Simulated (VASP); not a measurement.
# GaSb (sol) (Imm2) in VASP: a series of runs

Runs on GaSb (sol). Level: PBEsol. Tasks: single point, relaxation of the atoms.

Everything below comes from runs of VASP 6.6.1. Logs are shortened: lines on timing, memory, paths and dates and some standing lists are left out, and cuts for length are marked.

### 1 The cell of the first run

Symmetry: Imm2, No. 44, orthorhombic system. The conventional cell has a = 4.278 Å, b = 4.347 Å, c = 6.050 Å, α = 90.00°, β = 90.00°, γ = 90.00°. Ga (site symmetry mm2) has 4 Sb at 2.63 to 2.64 Å within 3.5 Å. Within 3.5 Å of Sb (site symmetry mm2) lie 4 Ga at 2.63 to 2.64 Å.

### 2 Single point, PBEsol

Input file INCAR:

```
SYSTEM = GaSb
  PREC = Accurate
  ENCUT = 520
  EDIFF = 1E-6
  ISMEAR = 0
  SIGMA = 0.01
  LREAL = .False.
  LASPH = .True.
  NELM = 100
  ALGO = Normal
  ISIF = 2
  LWAVE = .False.
  LCHARG = .False.
  GGA = PS
  NBANDS = 16
```

Input file KPOINTS:

```
regular mesh
0
Gamma
  10 10 10
  0 0 0
```

Input file POSCAR:

```
GaSb
1.0
    0.0244453635      3.0495590992      3.0251137357
    3.0495590992      0.0244453635      3.0251137357
    3.0740044627      3.0740044627      0.0000000000
Ga Sb
1 1
Direct
    0.0012325626      0.0012325626     -0.0012325626
    0.2487674374      0.2487674374      0.2512325626
```

Potentials or basis: VASP PAW PBE potentials, release 64 (Ga_d, Sb).

Run with:

```console
$ cat potpaw_PBE.64/Ga_d/POTCAR potpaw_PBE.64/Sb/POTCAR > POTCAR
$ mpirun -np 1 vasp_std > vasp.out
```

OUTCAR:

```text
SYSTEM = GaSb
   PREC = Accurate
   ENCUT = 520
   EDIFF = 1E-6
   ISMEAR = 0
   LREAL = .False.
   LASPH = .True.
   NELM = 100
   ISIF = 2
   GGA = PS

 ion  position               nearest neighbor table
   1  0.001  0.001  0.999-   2 2.63   2 2.63   2 2.64   2 2.64
   2  0.249  0.249  0.251-   1 2.63   1 2.63   1 2.64   1 2.64

  LATTYP: Found a body centered orthorhombic cell.
 ALAT       =     4.2781568727
 B/A-ratio  =     1.0161616161
 C/A-ratio  =     1.4142135624

  Lattice vectors:

 A1 = (   3.0495590992,   0.0244453635,  -3.0251137357)
 A2 = (  -3.0495590992,  -0.0244453635,  -3.0251137357)
 A3 = (   0.0244453635,   3.0495590992,   3.0251137357)

Analysis of symmetry for initial positions (statically):
=====================================================================
 Subroutine PRICEL returns:
 Original cell was already a primitive cell.

 Routine SETGRP: Setting up the symmetry group for a
 body centered orthorhombic supercell.

 Subroutine GETGRP returns: Found  4 space group operations
 (whereof  4 operations were pure point group operations)
 out of a pool of  8 trial point group operations.

The static configuration has the point symmetry C_2v.

Analysis of symmetry for dynamics (positions and initial velocities):
=====================================================================
 Subroutine PRICEL returns:
 Original cell was already a primitive cell.

 Routine SETGRP: Setting up the symmetry group for a
 body centered orthorhombic supercell.

 Subroutine GETGRP returns: Found  4 space group operations
 (whereof  4 operations were pure point group operations)
 out of a pool of  8 trial point group operations.

The dynamic configuration has the point symmetry C_2v.

 Subroutine INISYM returns: Found  4 space group operations
 (whereof  4 operations are pure point group operations),
 and found     1 'primitive' translations

----------------------------------------------------------------------------------------

                                     Primitive cell

  volume of cell :      56.2624

  direct lattice vectors                    reciprocal lattice vectors
     0.024445364  3.049559099  3.025113736    -0.165283042  0.165283042  0.165283042
     3.049559099  0.024445364  3.025113736     0.165283042 -0.165283042  0.165283042
     3.074004463  3.074004463  0.000000000     0.162654286  0.162654286 -0.165283042

  length of vectors
[... 75 lines left out ...]
   ICHARG =      2    charge: 1-file 2-atom 10-const
   ISPIN  =      1    spin polarized calculation?
   LNONCOLLINEAR =      F non collinear calculations
   LSORBIT =      F    spin-orbit coupling
   LASPH  =      T    aspherical Exc in radial PAW
   ENCUT  =  520.0 eV  38.22 Ry    6.18 a.u.   7.99  7.99  8.08*2*pi/ulx,y,z
   NELM   =    100;   NELMIN=  2; NELMDL= -5     # of ELM steps
   EDIFF  = 0.1E-05   stopping-criterion for ELM
   LREAL  =      F    real-space projection
   EDIFFG = 0.1E-04   stopping-criterion for IOM
   NSW    =      0    number of steps for IOM
   IBRION =     -1    ionic relax: 0-MD 1-quasi-New 2-CG
   NFREE  =      0    steps in history (QN), initial steepest desc. (CG)
   ISIF   =      2    stress and relaxation
   ISYM   =      2    0-nonsym 1-usesym 2-fastsym
   POTIM  = 0.5000    time-step for ionic-motion
   TEBEG  =    0.0;   TEEND  =   0.0 temperature during run
   PSTRESS=    0.0 pullay stress
   NELECT =      18.0000    total number of electrons
   NUPDOWN=      -1.0000    fix difference up-down
   EMIN   =  10.00;   EMAX   =-10.00  energy-range for DOS
   EFERMI =   0.00;   METHOD = LEGACY
   ISMEAR =     0;   SIGMA  =   0.01  broadening in eV -4-tet -1-fermi 0-gaus
   EFERMI_NEDOS =   21; number of points for ismear=-14 and -15
   IALGO  =     38    algorithm
   IMIX   =      4    mixing-type and parameters
     AMIX     =   0.40;   BMIX     =  1.00
     AMIX_MAG =   1.60;   BMIX_MAG =  1.00
  volume/ion in A,a.u.               =      28.13       189.84
  Fermi-wavevector in a.u.,A,eV,Ry     =   1.119678  2.115884 17.057327  1.253678
  Thomas-Fermi vector in A             =   2.256319
   LORBIT       =      0    0 simple, 1 ext, 2 COOP (PROOUT), +10 PAW based schemes
   GGA     = PS    functional components
   LHFCALC =     F    Hartree Fock is set to
   AEXX    =    0.0000 exact exchange contribution
   IVDW    =     0    specifies the selected vdW correction
   LEPSILON=     F    determine dielectric tensor
   LRPA    =     F    only Hartree local field effects (RPA)
 non-spin polarized calculation
 Gauss-broadening in eV      SIGMA  =   0.01
  energy-cutoff  :      520.00
  volume of cell :       56.26
 maximum number of plane-waves:      1536
   NGX = 15   NGY = 15   NGZ = 17

 number of electron      17.9999989 magnetization

 Free energy of the ion-electron system (eV)
  ---------------------------------------------------
  ext. energy  EPLUGINS =         0.00000000
  ---------------------------------------------------
  free energy    TOTEN  =        -8.14903072 eV

  energy without entropy =       -8.14903072  energy(sigma->0) =       -8.14903072

 E-fermi :   4.9974     XC(G=0):  -9.3428

 val. band max:        4.9604010060   @ k =   0.0000   0.0000   0.0000
 cond. band min:       5.0339434524   @ k =   0.0000   0.0000   0.0000
 fundamental gap:      0.0735424463
 Fermi energy:         4.9973831875

 k-point     1 :       0.0000    0.0000    0.0000
  band No.  band energies     occupation
      1     -10.1239      2.00000
      2     -10.1236      2.00000
      3     -10.1227      2.00000
      4     -10.0708      2.00000
      5     -10.0699      2.00000
      6      -6.7164      2.00000
[... 433 lines left out ...]
      3     -10.1029      2.00000
      4     -10.0803      2.00000
      5     -10.0666      2.00000
      6      -5.0505      2.00000
[... 8 lines left out ...]
     15      15.2604      0.00000
     16      15.4175      0.00000

 [... further k-points ...]
[... 5 lines left out ...]
  --------------------------------------------------------------------------------------
  -------------------------------------------------------------------------------------
  Total        0.2535717      0.2535717      0.3714093     -0.2222320      0.0000000      0.0000000
  in kB        7.2209346      7.2209346     10.5765854     -6.3284784      0.0000000      0.0000000
  external PRESSURE =       8.3394849 kB  Pullay stress =       0.0000000 kB

 VOLUME and BASIS-vectors are now :
 -----------------------------------------------------------------------------
  energy-cutoff  :      520.00
  volume of cell :       56.26
      direct lattice vectors                 reciprocal lattice vectors
     0.024445364  3.049559099  3.025113736    -0.165283042  0.165283042  0.165283042
     3.049559099  0.024445364  3.025113736     0.165283042 -0.165283042  0.165283042
     3.074004463  3.074004463  0.000000000     0.162654286  0.162654286 -0.165283042

 POSITION                                       TOTAL-FORCE (eV/Angst)
 -----------------------------------------------------------------------------------
      3.07400      3.07400      0.00746        -0.000000     -0.000000     -0.001740
      1.53700      1.53700      1.50510         0.000000      0.000000      0.001740
 -----------------------------------------------------------------------------------
    total drift:                                0.000002      0.000002      0.001312

  FREE ENERGIE OF THE ION-ELECTRON SYSTEM (eV)
  ---------------------------------------------------
  free  energy   TOTEN  =        -8.1490307150 eV

  energy  without entropy=       -8.1490307150  energy(sigma->0) =       -8.14903072
```

OSZICAR:

```text
N       E                     dE             d eps       ncg     rms          rms(c)
DAV:   1     0.818784212627E+02    0.81878E+02   -0.85924E+03  5568   0.139E+03
DAV:   2    -0.178246140379E+01   -0.83661E+02   -0.80465E+02  6552   0.303E+02
DAV:   3    -0.813715271068E+01   -0.63547E+01   -0.63403E+01  6648   0.650E+01
DAV:   4    -0.825017150351E+01   -0.11302E+00   -0.11301E+00  6800   0.969E+00
DAV:   5    -0.825278314329E+01   -0.26116E-02   -0.26116E-02  7104   0.131E+00    0.320E+00
DAV:   6    -0.817592555438E+01    0.76858E-01   -0.84696E-02  7472   0.498E+00    0.187E+00
DAV:   7    -0.814869408472E+01    0.27231E-01   -0.44508E-02  6944   0.190E+00    0.367E-01
DAV:   8    -0.814875266040E+01   -0.58576E-04   -0.49249E-03  7136   0.833E-01    0.107E-01
DAV:   9    -0.814903120299E+01   -0.27854E-03   -0.46431E-04  6344   0.166E-01    0.402E-02
DAV:  10    -0.814902177202E+01    0.94310E-05   -0.20368E-05  7168   0.383E-02    0.119E-02
DAV:  11    -0.814903065895E+01   -0.88869E-05   -0.12327E-05  6440   0.244E-02    0.467E-03
DAV:  12    -0.814903071505E+01   -0.56095E-07   -0.44432E-07  5824   0.667E-03
   1 F= -.81490307E+01 E0= -.81490307E+01  d E =-.153205E-10
```

stdout:

```text
POSCAR found type information on POSCAR GaSb
 POSCAR found :  2 types and       2 ions
 scaLAPACK will be used
 -----------------------------------------------------------------------------
|                                                                             |
|                                                                             |
|     You enforced a specific xc type in the INCAR file but a different       |
|     I HOPE YOU KNOW WHAT YOU ARE DOING!                                     |
|                                                                             |
 -----------------------------------------------------------------------------

 LDA part: xc-table for (Slater+PW92), standard interpolation
 POSCAR, INCAR and KPOINTS ok, starting setup
 FFT: planning ... GRIDC
 FFT: planning ... GRID_SOFT
 FFT: planning ... GRID
 WAVECAR not read
 entering main loop
```

Run time: 47 s. Hardware: 1 thread of Intel Xeon Platinum 8559C (Emerald Rapids), shared host; peak memory 0.29 GiB.

Results:

| Quantity | Value |
| --- | --- |
| Free energy | -8.1490 eV |
| Pressure | 0.8 GPa |
| Band gap on the k mesh | 0.07 eV, direct |

Levels at points of the mesh, in eV from the valence-band top:
```csv
k point,band 5,band 6,band 7,band 8,band 9,band 10,band 11,band 12,band 13,band 14
"(0.00, 0.00, 0.00)",-15.03,-11.68,-0.13,-0.04,0.00,0.07,2.64,2.69,2.78,5.60
"(0.50, 0.00, 0.00)",-15.03,-9.97,-6.52,-1.33,-1.22,0.26,3.59,3.68,6.22,9.34
"(0.50, 0.50, 0.00)",-15.03,-9.13,-6.94,-2.82,-2.64,0.69,1.08,8.69,8.78,10.09
"(0.00, 0.00, 0.50)",-15.03,-10.03,-6.55,-1.20,-1.19,0.41,3.69,3.70,6.30,9.19
"(0.50, 0.00, 0.50)",-15.03,-9.15,-6.98,-2.69,-2.68,0.79,1.09,8.70,8.71,10.07
```

Caveat: the PAW data sets were made with another functional, which shifts forces and pressure a little; spin-orbit coupling is left out, which moves the levels of the heavy elements.

### 3 Single point, PBEsol (strained cell)

Input file INCAR:

```
ALGO = Normal
EDIFF = 1E-6
ENCUT = 520
GGA = PS
ISIF = 2
ISMEAR = 0
LASPH = True
LCHARG = False
LREAL = False
LWAVE = False
NBANDS = 16
NELM = 100
PREC = Accurate
SIGMA = 0.1
```

Input file KPOINTS:

```
k-points
0
Gamma
  10 10 10
```

POSCAR is that of step 2.

Potentials or basis: VASP PAW PBE potentials, release 64 (Ga_d, Sb).

Run with:

```console
$ cat potpaw_PBE.64/Ga_d/POTCAR potpaw_PBE.64/Sb/POTCAR > POTCAR
$ mpirun -np 1 vasp_std > vasp.out
```

Wall time 44 s (1 thread of Intel Xeon Platinum 8559C (Emerald Rapids), shared host); peak memory 0.29 GiB.

The run converged. Its results:

```yaml
Free_energy: -8.1491 eV
Pressure: 0.8 GPa
Band_gap_on_the_k_mesh: 0.07 eV, direct
```

Stress tensor (GPa, compression positive):
```
 0.73 -0.64  0.00
-0.64  0.73  0.00
 0.00  0.00  1.07
```

Levels at points of the mesh, in eV from the valence-band top:
```
           k point  band 7  band 8  band 9  band 10  band 11  band 12
(0.00, 0.00, 0.00)   -0.13   -0.04    0.00     0.07     2.64     2.69
(0.50, 0.00, 0.00)   -6.52   -1.33   -1.22     0.26     3.59     3.68
(0.50, 0.50, 0.00)   -6.94   -2.82   -2.64     0.69     1.08     8.69
(0.00, 0.00, 0.50)   -6.55   -1.20   -1.19     0.41     3.69     3.70
(0.50, 0.00, 0.50)   -6.98   -2.69   -2.68     0.79     1.09     8.70
```

Caveat: the cell differs from its parent crystal (strained cell); the PAW data sets were made with another functional, which shifts forces and pressure a little; spin-orbit coupling is left out, which moves the levels of the heavy elements. A k mesh can miss the band edges.

[end of part 1 of 2]
